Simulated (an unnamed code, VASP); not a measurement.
# One calculation of SiO2, two programs

```xyz
6
Lattice="-2.6109 2.6109 3.2809 2.6109 -2.6109 3.2809 2.6109 2.6109 -3.2809" Properties=species:S:1:pos:R:3 pbc="T T T"
Si    0.0000    0.0000    0.0000
Si    0.0000    2.6109    1.6405
O     1.3055    3.1235    2.4607
O     0.5126    1.3055    0.8202
O    -1.3055    2.0983    2.4607
O    -0.5126    3.9164    0.8202
```

Alike in both runs: task single point; functional r2SCAN; k mesh 8 × 8 × 8; occupations gaussian, width 0.05 eV; no spin polarisation.

|  | VASP | unnamed code |
| --- | --- | --- |
| version | VASP 6.6.1 | unnamed code |
| potentials or method | VASP PAW PBE potentials, release 64 (Si, O) | scalar-relativistic, plane waves, PAW |
| plane-wave cutoff (eV) | 520 | 500 |
| valence electrons in the cell | 32 | 32 |

VASP gave:

| Property | Result |
| --- | --- |
| gap on the k mesh at the Fermi level (eV) | 6.37 |
| least direct gap on the mesh (eV) | 6.37 |
| pressure (GPa) | -2.2 |
| traceless stress, the component that is largest in VASP (GPa) | 5.20 |
| rms of the force components (eV/Å) | 0.121 |

**Question.** Estimate the unnamed code's values.

**Answer.** gap on the k mesh at the Fermi level (eV): 6.37; least direct gap on the mesh (eV): 6.37; pressure (GPa): -2.4; traceless stress, the component that is largest in VASP (GPa): 5.23; rms of the force components (eV/Å): 0.122.

VASP's potentials were made for PBE, not for r2SCAN. Atom by atom the forces differ by 0.001 eV/Å (rms over components). With one functional, cell and mesh, what is left measures potentials, basis and numerics.

Run times:

|  | VASP | unnamed code |
| --- | --- | --- |
| wall time | not given | 48 s |
| run on | 1 core | 1 thread |
| processor | AMD EPYC 9R45 (Zen 5) | Intel Xeon at 2.5 GHz (Skylake/Cascade Lake) |
| launch command | `mpirun -np 1 vasp_std > vasp.out` | `dft run input.yaml --threads 1 --pin off --max-ram 2560MiB --backend cpu --events-out ev --progress --plain --runs-dir out` |

Each time is that of a single run on a shared host, so it is rough. A time includes anything else that the run computed. The unnamed code was a development build.
